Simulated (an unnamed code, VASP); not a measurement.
One calculation of Y, two programs

```xyz
4
Lattice="1.8795 -6.2212 0.0000 1.8795 6.2212 0.0000 0.0000 0.0000 5.8068" Properties=species:S:1:pos:R:3 pbc="T T T"
Y     1.8795    4.4959    5.8051
Y     1.8795   -1.7253    2.9051
Y     1.8795   -4.4959    0.0017
Y     1.8795    1.7253    2.9017
```

Alike in both runs: functional r2SCAN; k mesh 4 × 4 × 4; occupations gaussian, width 0.1 eV; no spin polarisation.

The unnamed code relaxed the structure, and its values are those at the end. VASP's run is a single point on that final structure, the one shown.

|  | VASP | unnamed code |
| --- | --- | --- |
| version | VASP 6.6.1 | unnamed code |
| potentials or method | VASP PAW PBE potentials, release 64 (Y_sv) | scalar-relativistic, plane waves, PAW |
| plane-wave cutoff (eV) | 520 | 500 |
| valence electrons in the cell | 44 | 44 |

```csv
,VASP,unnamed code,unnamed code less VASP
gap on the k mesh at the Fermi level (eV),none,none,-
pressure (GPa),0.1,0.0,-0.04
rms of the force components (eV/Å),0.010,0.009,-0.0014
```

VASP's potentials were made for PBE, not for r2SCAN. A gap of «none» marks a metal or a gap that the smearing closes.

The k mesh is coarse, so the values compare programs but aren't converged.
